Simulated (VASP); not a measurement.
# BN (P6_3/mmc) in VASP: a series of runs

Runs on BN. Level: r2SCAN. Tasks: single point.

Program: VASP 6.6.1. These are calculated values, not measurements. Logs are shortened: lines on timing, memory, paths and dates and some standing lists are left out, and cuts for length are marked.

**1. The cell of the first run**

Symmetry: P6_3/mmc, No. 194, hexagonal system. Conventional cell: a = 2.526 Å, b = 2.526 Å, c = 6.878 Å, α = 90.00°, β = 90.00°, γ = 120.00°. Within 1.9 Å of B (site symmetry -6m2) lie 3 N at 1.46 Å. Within 1.9 Å of N (site symmetry -6m2) lie 3 B at 1.46 Å.

**2. Single point, r2SCAN (in-plane strain +0.01, then relaxed in part)**

Contents of POSCAR:

```
BN
1.0
    2.5259495767      0.0000000000      0.0000000000
   -1.2629747884      2.1875365021      0.0000000000
    0.0000000000      0.0000000000      6.8784043244
B N
2 2
Direct
    0.3333333333      0.6666666667      0.2500000000
    0.6666666667      0.3333333333      0.7500000000
    0.3333333333      0.6666666667      0.7500000000
    0.6666666667      0.3333333333      0.2500000000
```

Contents of INCAR.step1:

```
  PREC = Accurate
  ENCUT = 660
  ISMEAR = 0
  SIGMA = 0.01
  LREAL = False
  LASPH = True
  NELM = 120
  NBANDS = 16
  GGA = PE
  ALGO = Normal
  EDIFF = 1E-5
  LWAVE = True
  LCHARG = False
  GGA_COMPAT = False
```

Contents of INCAR.step2:

```
  PREC = Accurate
  ENCUT = 660
  EDIFF = 1E-6
  ISMEAR = 0
  SIGMA = 0.01
  LREAL = False
  LASPH = True
  NELM = 120
  ALGO = Normal
  ISIF = 2
  LWAVE = False
  LCHARG = False
  METAGGA = R2SCAN
  LMIXTAU = True
  NBANDS = 16
  ISTART = 1
  GGA_COMPAT = False
```

Contents of KPOINTS:

```
Automatic mesh
0
Gamma
  10 10 4
```

Potentials or basis: VASP PAW PBE potentials, release 64 (B, N).

On the command line:

```bash
$ cat potpaw_PBE.64/B/POTCAR potpaw_PBE.64/N/POTCAR > POTCAR
$ cp INCAR.step1 INCAR
$ mpirun -np 1 vasp_std > vasp.out
$ cp INCAR.step2 INCAR
$ mpirun -np 1 vasp_std > vasp.out
```

OUTCAR:

```text
PREC = Accurate
   ENCUT = 660
   EDIFF = 1E-6
   ISMEAR = 0
   LREAL = False
   LASPH = True
   NELM = 120
   ISIF = 2
   METAGGA = R2SCAN
   ISTART = 1

 ion  position               nearest neighbor table
   1  0.333  0.667  0.250-   4 1.46   4 1.46   4 1.46
   2  0.667  0.333  0.750-   3 1.46   3 1.46   3 1.46
   3  0.333  0.667  0.750-   2 1.46   2 1.46   2 1.46
   4  0.667  0.333  0.250-   1 1.46   1 1.46   1 1.46

  LATTYP: Found a hexagonal cell.
 ALAT       =     2.5259495767
 C/A-ratio  =     2.7230964497

  Lattice vectors:

 A1 = (   2.5259495767,   0.0000000000,   0.0000000000)
 A2 = (  -1.2629747884,   2.1875365021,   0.0000000000)
 A3 = (   0.0000000000,   0.0000000000,   6.8784043244)

Analysis of symmetry for initial positions (statically):
=====================================================================
 Subroutine PRICEL returns:
 Original cell was already a primitive cell.

 Routine SETGRP: Setting up the symmetry group for a
 hexagonal supercell.

 Subroutine GETGRP returns: Found 24 space group operations
 (whereof 12 operations were pure point group operations)
 out of a pool of 24 trial point group operations.

The static configuration has the point symmetry D_3d.
 The point group associated with its full space group is D_6h.

Analysis of symmetry for dynamics (positions and initial velocities):
=====================================================================
 Subroutine PRICEL returns:
 Original cell was already a primitive cell.

 Routine SETGRP: Setting up the symmetry group for a
 hexagonal supercell.

 Subroutine GETGRP returns: Found 24 space group operations
 (whereof 12 operations were pure point group operations)
 out of a pool of 24 trial point group operations.

The dynamic configuration has the point symmetry D_3d.
 The point group associated with its full space group is D_6h.

 Subroutine INISYM returns: Found 24 space group operations
 (whereof 12 operations are pure point group operations),
 and found     1 'primitive' translations

----------------------------------------------------------------------------------------

                                     Primitive cell

  volume of cell :      38.0074

  direct lattice vectors                    reciprocal lattice vectors
     2.525949577  0.000000000  0.000000000     0.395890721  0.228567615  0.000000000
    -1.262974788  2.187536502  0.000000000     0.000000000  0.457135229  0.000000000
     0.000000000  0.000000000  6.878404324     0.000000000  0.000000000  0.145382556

  length of vectors
     2.525949577  2.525949577  6.878404324     0.457135229  0.457135229  0.145382556

  position of ions in fractional coordinates (direct lattice)
     0.333333333  0.666666667  0.250000000
     0.666666667  0.333333333  0.750000000
     0.333333333  0.666666667  0.750000000
     0.666666667  0.333333333  0.250000000

  ion indices of the primitive-cell ions
   primitive index   ion index
                 1           1
                 2           2
                 3           3
                 4           4

----------------------------------------------------------------------------------------

 KPOINTS: Automatic mesh

Automatic generation of k-mesh.
 Grid dimensions read from file:
 generate k-points for:   10   10    4

 Generating k-lattice:

  Cartesian coordinates                     Fractional coordinates (reciprocal lattice)
     0.039589072  0.022856761  0.000000000     0.100000000 -0.000000000  0.000000000
     0.000000000  0.045713523  0.000000000     0.000000000  0.100000000  0.000000000
     0.000000000  0.000000000  0.036345639     0.000000000  0.000000000  0.250000000

  Length of vectors
     0.045713523  0.045713523  0.036345639

  Shift w.r.t. Gamma in fractional coordinates (k-lattice)
     0.000000000  0.000000000  0.000000000

 Subroutine IBZKPT returns following result:
 ===========================================

 Found     42 irreducible k-points:

 Following reciprocal coordinates:
            Coordinates               Weight
  0.000000  0.000000  0.000000      1.000000
  0.100000  0.000000  0.000000      6.000000
  0.200000  0.000000  0.000000      6.000000
  0.300000  0.000000  0.000000      6.000000
  0.400000  0.000000  0.000000      6.000000
  0.500000  0.000000  0.000000      3.000000
[... 16 lines left out ...]
  0.300000  0.100000  0.250000     24.000000
  0.400000  0.100000  0.250000     24.000000
 [... further k-points ...]
   k-points           NKPTS =     42   k-points in BZ     NKDIM =     42   number of bands    NBANDS=     16
   number of dos      NEDOS =    301   number of ions     NIONS =      4
   total plane-waves  NPLWV =  34560
   dimension x,y,z NGX =    24 NGY =   24 NGZ =   60
   dimension x,y,z NGXF=    48 NGYF=   48 NGZF=  120
   ions per type =               2   2
   NGX,Y,Z   is equivalent  to a cutoff of  15.80, 15.80, 14.50 a.u.
   NGXF,Y,Z  is equivalent  to a cutoff of  31.59, 31.59, 29.00 a.u.
 SYSTEM =  unknown system
   PREC   = accura    normal or accurate (medium, high low for compatibility)
   ISTART =      1    job   : 0-new  1-cont  2-samecut
   ICHARG =      0    charge: 1-file 2-atom 10-const
   ISPIN  =      1    spin polarized calculation?
   LNONCOLLINEAR =      F non collinear calculations
   LSORBIT =      F    spin-orbit coupling
   LASPH  =      T    aspherical Exc in radial PAW
   ENCUT  =  660.0 eV  48.51 Ry    6.96 a.u.   5.29  5.29 14.41*2*pi/ulx,y,z
   NELM   =    120;   NELMIN=  2; NELMDL=  0     # of ELM steps
   EDIFF  = 0.1E-05   stopping-criterion for ELM
   LREAL  =      F    real-space projection
   EDIFFG = 0.1E-04   stopping-criterion for IOM
   NSW    =      0    number of steps for IOM
   IBRION =     -1    ionic relax: 0-MD 1-quasi-New 2-CG
   NFREE  =      0    steps in history (QN), initial steepest desc. (CG)
   ISIF   =      2    stress and relaxation
   ISYM   =      2    0-nonsym 1-usesym 2-fastsym
   POTIM  = 0.5000    time-step for ionic-motion
   TEBEG  =    0.0;   TEEND  =   0.0 temperature during run
   PSTRESS=    0.0 pullay stress
   NELECT =      16.0000    total number of electrons
   NUPDOWN=      -1.0000    fix difference up-down
   EMIN   =  10.00;   EMAX   =-10.00  energy-range for DOS
   EFERMI =   0.00;   METHOD = LEGACY
   ISMEAR =     0;   SIGMA  =   0.01  broadening in eV -4-tet -1-fermi 0-gaus
   EFERMI_NEDOS =   21; number of points for ismear=-14 and -15
   IALGO  =     38    algorithm
   IMIX   =      4    mixing-type and parameters
     AMIX     =   0.40;   BMIX     =  1.00
     AMIX_MAG =   1.60;   BMIX_MAG =  1.00
  volume/ion in A,a.u.               =       9.50        64.12
  Fermi-wavevector in a.u.,A,eV,Ry     =   1.226946  2.318593 20.482177  1.505398
  Thomas-Fermi vector in A             =   2.361928
   LORBIT       =      0    0 simple, 1 ext, 2 COOP (PROOUT), +10 PAW based schemes
   METAGGA = R2SCAN    functional components
   LHFCALC =     F    Hartree Fock is set to
   AEXX    =    0.0000 exact exchange contribution
   IVDW    =     0    specifies the selected vdW correction
   LEPSILON=     F    determine dielectric tensor
   LRPA    =     F    only Hartree local field effects (RPA)
 non-spin polarized calculation
 Gauss-broadening in eV      SIGMA  =   0.01
  energy-cutoff  :      660.00
  volume of cell :       38.01
 maximum number of plane-waves:      1483
 NGX is ok and might be reduce to    24

 number of electron      16.0000000 magnetization

 Free energy of the ion-electron system (eV)
  ---------------------------------------------------
  ext. energy  EPLUGINS =         0.00000000
  ---------------------------------------------------
  free energy    TOTEN  =       -38.58061933 eV

  energy without entropy =      -38.58061933  energy(sigma->0) =      -38.58061933

 E-fermi :   1.7743     XC(G=0): -10.4436

 val. band max:        1.6477888952   @ k =   0.3000   0.3000   0.0000
 cond. band min:       6.4977699724   @ k =   0.5000   0.0000   0.0000
 fundamental gap:      4.8499810772
 Fermi energy:         1.7742807393

 k-point     1 :       0.0000    0.0000    0.0000
  band No.  band energies     occupation
      1     -16.9768      2.00000
      2     -16.7539      2.00000
      3      -4.4740      2.00000
      4      -2.6138      2.00000
      5       0.2438      2.00000
      6       0.2438      2.00000
[... 8 lines left out ...]
     15      14.0376      0.00000
     16      15.5626      0.00000

 k-point     2 :       0.1000    0.0000    0.0000
  band No.  band energies     occupation
      1     -16.7780      2.00000
      2     -16.5601      2.00000
      3      -4.2015      2.00000
      4      -2.3661      2.00000
      5      -0.5758      2.00000
      6      -0.5532      2.00000
[... 8 lines left out ...]
     15      14.8065      0.00000
     16      14.8111      0.00000

 k-point     3 :       0.2000    0.0000    0.0000
  band No.  band energies     occupation
      1     -16.1990      2.00000
      2     -15.9968      2.00000
      3      -3.3997      2.00000
      4      -2.5260      2.00000
      5      -2.4921      2.00000
      6      -1.6465      2.00000
[... 8 lines left out ...]
     15      16.8576      0.00000
     16      16.9541      0.00000

 k-point     4 :       0.3000    0.0000    0.0000
  band No.  band energies     occupation
      1     -15.3101      2.00000
      2     -15.1372      2.00000
      3      -4.7845      2.00000
      4      -4.7292      2.00000
      5      -2.1348      2.00000
      6      -1.8146      2.00000
[... 8 lines left out ...]
     15      17.8103      0.00000
     16      19.8952      0.00000
[... 324 lines left out ...]
 k-point    22 :       0.2000    0.1000    0.2500
  band No.  band energies     occupation
      1     -15.6236      2.00000
      2     -15.4925      2.00000
      3      -3.7566      2.00000
      4      -3.7318      2.00000
      5      -2.4103      2.00000
      6      -1.8765      2.00000
[... 8 lines left out ...]
     15      17.2122      0.00000
     16      17.4144      0.00000

 k-point    23 :       0.3000    0.1000    0.2500
  band No.  band energies     occupation
      1     -14.6637      2.00000
      2     -14.5605      2.00000
      3      -5.7724      2.00000
      4      -5.7316      2.00000
      5      -2.6920      2.00000
      6      -2.6551      2.00000
[... 8 lines left out ...]
     15      18.0907      0.00000
     16      19.6529      0.00000

 k-point    24 :       0.4000    0.1000    0.2500
  band No.  band energies     occupation
      1     -13.8347      2.00000
      2     -13.7792      2.00000
      3      -7.1826      2.00000
      4      -7.1393      2.00000
      5      -3.1261      2.00000
      6      -3.0867      2.00000
[... 8 lines left out ...]
     15      17.3804      0.00000
     16      20.0420      0.00000

 [... further k-points ...]

------------------------ aborting loop because EDIFF is reached ----------------------------------------

  FORCE on cell =-STRESS in cart. coord.  units (eV):
  Direction    XX          YY          ZZ          XY          YZ          ZX
  --------------------------------------------------------------------------------------
  -------------------------------------------------------------------------------------
  Total       -2.2700095     -2.2700095     -0.0378666      0.0000000     -0.0000000      0.0000000
  in kB      -95.6908836    -95.6908836     -1.5962429      0.0000000     -0.0000000      0.0000000
  external PRESSURE =     -64.3260034 kB  Pullay stress =       0.0000000 kB

 VOLUME and BASIS-vectors are now :
 -----------------------------------------------------------------------------
  energy-cutoff  :      660.00
  volume of cell :       38.01
      direct lattice vectors                 reciprocal lattice vectors
     2.525949577  0.000000000  0.000000000     0.395890721  0.228567615  0.000000000
    -1.262974788  2.187536502  0.000000000     0.000000000  0.457135229  0.000000000
     0.000000000  0.000000000  6.878404324     0.000000000  0.000000000  0.145382556

 POSITION                                       TOTAL-FORCE (eV/Angst)
 -----------------------------------------------------------------------------------
     -0.00000      1.45836      1.71960        -0.000000      0.000000      0.000000
      1.26297      0.72918      5.15880         0.000000     -0.000000      0.000000
     -0.00000      1.45836      5.15880         0.000000      0.000000      0.000000
      1.26297      0.72918      1.71960         0.000000     -0.000000      0.000000
 -----------------------------------------------------------------------------------
    total drift:                                0.000000     -0.000000      0.000000

  FREE ENERGIE OF THE ION-ELECTRON SYSTEM (eV)
  ---------------------------------------------------
  free  energy   TOTEN  =       -38.5806193343 eV

  energy  without entropy=      -38.5806193343  energy(sigma->0) =      -38.58061933
```

Wall time 1.9 min (1 thread of Intel Xeon 8481C, shared host); peak memory 0.19 GiB.

What came out:

- Free energy: -38.5806 eV
- Pressure: -6.4 GPa
- Band gap on the k mesh: 4.85 eV (least direct gap 5.32 eV)

Caveat: the cell differs from its parent crystal (in-plane strain +0.01, then relaxed in part); the stress differs along the axes, from -10 to -0 GPa; the PAW data sets were made with another functional, which shifts forces and pressure a little. A k mesh can miss the band edges.

**3. Single point, r2SCAN (in-plane strain -0.005)**

Contents of POSCAR:

```
BN
1.0
    2.4884354741      0.0000000000      0.0000000000
   -1.2442177370      2.1550483362      0.0000000000
    0.0000000000      0.0000000000      6.8927357211
B N
2 2
Direct
    0.3333333333      0.6666666667      0.2500000000
    0.6666666667      0.3333333333      0.7500000000
    0.3333333333      0.6666666667      0.7500000000
    0.6666666667      0.3333333333      0.2500000000
```

Contents of INCAR.step1:

```
PREC = Accurate ; ENCUT = 660
ISMEAR = 0 ; SIGMA = 0.01
LREAL = False ; LASPH = True
NELM = 120 ; NBANDS = 16
GGA = PE ; ALGO = Normal
EDIFF = 1E-5 ; LWAVE = True
LCHARG = False ; GGA_COMPAT = False
```

Contents of INCAR.step2:

```
PREC = Accurate ; ENCUT = 660
EDIFF = 1E-6 ; ISMEAR = 0
SIGMA = 0.01 ; LREAL = False
LASPH = True ; NELM = 120
ALGO = Normal ; ISIF = 2
LWAVE = False ; LCHARG = True
METAGGA = R2SCAN ; LMIXTAU = True
LELF = True ; LVHAR = True
NBANDS = 16 ; ISTART = 1
GGA_COMPAT = False
```

KPOINTS is that of step 2.

Potentials or basis: VASP PAW PBE potentials, release 64 (B, N).

On the command line:

```bash
$ cat potpaw_PBE.64/B/POTCAR potpaw_PBE.64/N/POTCAR > POTCAR
$ cp INCAR.step1 INCAR
$ mpirun -np 1 vasp_std > vasp.out
$ cp INCAR.step2 INCAR
$ mpirun -np 1 vasp_std > vasp.out
```

Run time: 2.5 min. Hardware: 1 thread of Intel Xeon 8481C, shared host; peak memory 0.2 GiB.

It converged, with:

```yaml
Free_energy: -38.5927 eV
Pressure: 4.1 GPa
Band_gap_on_the_k_mesh: 4.94 eV (least direct gap 5.46 eV)
```

Stress tensor (GPa, compression positive):
```
 6.19  0.00  0.00
 0.00  6.19  0.00
 0.00  0.00 -0.19
```

Levels at points of the mesh, in eV from the valence-band top:
| k point | band 6 | band 7 | band 8 | band 9 | band 10 | band 11 |
| --- | --- | --- | --- | --- | --- | --- |
| (0.00, 0.00, 0.00) | -1.35 | -1.32 | -1.32 | 5.36 | 10.59 | 12.46 |
| (0.50, 0.00, 0.00) | -4.28 | -1.37 | -0.55 | 4.94 | 6.20 | 10.34 |
| (0.00, 0.00, 0.50) | -1.33 | -1.33 | -1.33 | 7.66 | 7.66 | 12.51 |
| (0.50, 0.00, 0.50) | -4.31 | -0.95 | -0.95 | 5.38 | 5.38 | 10.79 |

Caveat: the cell differs from its parent crystal (in-plane strain -0.005); the stress differs along the axes, from -0 to 6 GPa; the PAW data sets were made with another functional, which shifts forces and pressure a little. A k mesh can miss the band edges.

**4. Single point, r2SCAN (in-plane strain -0.01, then relaxed in part)**

Contents of POSCAR:

```
BN
1.0
    2.4759307732      0.0000000000      0.0000000000
   -1.2379653866      2.1442189476      0.0000000000
    0.0000000000      0.0000000000      6.8893519026
B N
2 2
Direct
    0.3333333333      0.6666666667      0.2500000000
    0.6666666667      0.3333333333      0.7500000000
    0.3333333333      0.6666666667      0.7500000000
    0.6666666667      0.3333333333      0.2500000000
```

Contents of INCAR.step1:

```
  ALGO = Normal
  EDIFF = 1E-5
  ENCUT = 660
  GGA = PE
  GGA_COMPAT = False
  ISMEAR = 0
  LASPH = True
  LCHARG = False
  LREAL = False
  LWAVE = True
  NBANDS = 16
  NELM = 120
  PREC = Accurate
  SIGMA = 0.01
```

Contents of INCAR.step2:

```
  ALGO = Normal
  EDIFF = 1E-6
  ENCUT = 660
  GGA_COMPAT = False
  ISIF = 2
  ISMEAR = 0
  ISTART = 1
  LASPH = True
  LCHARG = False
  LMIXTAU = True
  LREAL = False
  LWAVE = False
  METAGGA = R2SCAN
  NBANDS = 16
  NELM = 120
  PREC = Accurate
  SIGMA = 0.01
```

Contents of KPOINTS:

```
k-points
0
Gamma
  10 10 4
```

On the command line:

```bash
$ cat potpaw_PBE.64/B/POTCAR potpaw_PBE.64/N/POTCAR > POTCAR
$ cp INCAR.step1 INCAR
$ mpirun -np 1 vasp_std > vasp.out
$ cp INCAR.step2 INCAR
$ mpirun -np 1 vasp_std > vasp.out
```

It took 2.3 min on 1 thread of Intel Xeon 8481C, shared host; peak memory 0.19 GiB.

Results (log left out):

```
Free energy            : -38.5713 eV
Pressure               : 7.9 GPa
Band gap on the k mesh : 4.97 eV (least direct gap 5.50 eV)
```

Stress tensor (GPa, compression positive):
```
11.96  0.00  0.00
 0.00 11.96  0.00
 0.00  0.00 -0.17
```

Levels at points of the mesh, in eV from the valence-band top:
```tsv
k point	band 5	band 6	band 7	band 8	band 9	band 10	band 11	band 12
(0.00, 0.00, 0.00)	-1.33	-1.33	-1.30	-1.30	5.36	10.63	12.59	12.59
(0.50, 0.00, 0.00)	-4.35	-4.31	-1.38	-0.56	4.97	6.24	10.48	11.06
(0.00, 0.00, 0.50)	-1.31	-1.31	-1.31	-1.31	7.67	7.67	12.64	12.64
(0.50, 0.00, 0.50)	-4.33	-4.33	-0.96	-0.96	5.41	5.41	10.96	10.96
```

Caveat: the cell differs from its parent crystal (in-plane strain -0.01, then relaxed in part); the stress differs along the axes, from -0 to 12 GPa; the PAW data sets were made with another functional, which shifts forces and pressure a little.

[end of part 1 of 2]
